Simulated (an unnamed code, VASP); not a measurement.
**CdS in VASP and in the unnamed code**

The input INCAR:

```
PREC = Accurate ; ENCUT = 520
EDIFF = 1E-7 ; ISMEAR = 0
SIGMA = 0.05 ; LREAL = F
LASPH = T ; NELM = 60
ALGO = Normal ; ISIF = 2
LWAVE = F ; LCHARG = T
GGA = PS ; LELF = T
LVHAR = T ; NBANDS = 16
```

The input KPOINTS:

```
Automatic mesh
0
Gamma
  12 12 12
```

Contents of POSCAR:

```
CdS
1.0
    0.0000000000      2.7112019641      2.7112019641
    2.7112019641      0.0000000000      2.7112019641
    2.7112019641      2.7112019641      0.0000000000
Cd S
1 1
Direct
    0.0000000000      0.0000000000      0.0000000000
    0.5000000000      0.5000000000      0.5000000000
```

Input for the unnamed code:

```yaml
crystal:
  lattice:
    - [0.0, 2.7112019641, 2.7112019641]
    - [2.7112019641, 0.0, 2.7112019641]
    - [2.7112019641, 2.7112019641, 0.0]
  atoms:
    - { symbol: Cd, position: [0.0, 0.0, 0.0] }
    - { symbol: S, position: [0.5, 0.5, 0.5] }
basis:
  ecutwfc: 420
kpoints:
  mp_grid: { grid: [12, 12, 12] }
hamiltonian:
  xc: pbesol
scf:
  occupations: { method: gaussian, width: 0.05 }
output:
  forces: true
  stress: true
  eigenvalues: true
  populations: true
  write_density: true
  write_potential: true
  elf: true
  volumetric_format: npy
```

Alike in both runs: task single point; functional PBEsol; k mesh 12 × 12 × 12; occupations gaussian, width 0.05 eV; no spin polarisation.

|  | VASP | unnamed code |
| --- | --- | --- |
| version | VASP 6.6.1 | unnamed code |
| potentials or method | VASP PAW PBE potentials, release 64 (Cd, S) | scalar-relativistic, plane waves, PAW |
| plane-wave cutoff (eV) | 520 | 420 |
| valence electrons in the cell | 18 | 26 |

VASP gave:

* gap on the k mesh at the Fermi level (eV): 0.12
* least direct gap on the mesh (eV): 1.72
* pressure (GPa): -0.6

Question: What did the unnamed code give for the same quantities?

Answer: gap on the k mesh at the Fermi level (eV): 0.13; least direct gap on the mesh (eV): 1.74; pressure (GPa): -1.1.

VASP's potentials were made for PBE, not for PBEsol. VASP's potentials hold 18 valence electrons a cell and the unnamed code's 26, so a difference there can come from the potentials and not from the codes.

How long it took:

- unnamed code: 2.2 s of wall time on 1 thread (processor not recorded), started by `dft run input.yaml --threads 1 --pin off --max-ram 1331MiB --backend cpu --events-out ev --progress --plain --runs-dir out`.

Each time is that of a single run on a shared host, so it is rough. A run may also have computed things that aren't shown. The unnamed code was a development build. These times show the scale of the cost.
